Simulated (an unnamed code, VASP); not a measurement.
Two plane-wave programs on BN

```
B N
1.0
     2.48835    0.00000    0.00000
    -1.24418    2.15498    0.00000
     0.00000    0.00000    5.78079
B N
2 2
Direct
  0.33333 0.66667 0.25000
  0.66667 0.33333 0.75000
  0.33333 0.66667 0.75000
  0.66667 0.33333 0.25000
```

Change from the starting cell: normal strain along x +0.0000, normal strain along z -0.1100.

Alike in both runs: functional LDA; k mesh 12 × 12 × 4; occupations gaussian, width 0.05 eV; no spin polarisation.

The unnamed code relaxed the structure, and its values are those at the end. VASP's run is a single point on that final structure, the one shown.

|  | VASP | unnamed code |
| --- | --- | --- |
| version | VASP 6.6.1 | unnamed code |
| potentials or method | VASP PAW LDA potentials, release 64 (B, N), cutoff 520 eV | scalar-relativistic, plane waves, PAW |
| valence electrons in the cell | 16 | 16 |

```tsv
	VASP	unnamed code	unnamed code less VASP
gap on the k mesh at the Fermi level (eV)	3.91	3.92	+0.012
least direct gap on the mesh (eV)	4.15	4.16	+0.010
pressure (GPa)	3.3	2.6	-0.70
```

LDA's correlation is that of Perdew and Zunger in VASP and of Perdew and Wang (1992) in the unnamed code. The unnamed code's warnings: stress scf threshold loose.

Cost of the runs:

- unnamed code: 1.2 s of wall time on 1 thread of an Intel Xeon 6975P-C (Granite Rapids), started by `dft run input.yaml --threads 1 --pin off --max-ram 2048MiB --backend cpu --events-out ev --progress --plain --runs-dir out`.

Each time is that of a single run on a shared host, so it is rough. The unnamed code's time covers its whole relaxation. The unnamed code was a development build. These times show the scale of the cost.
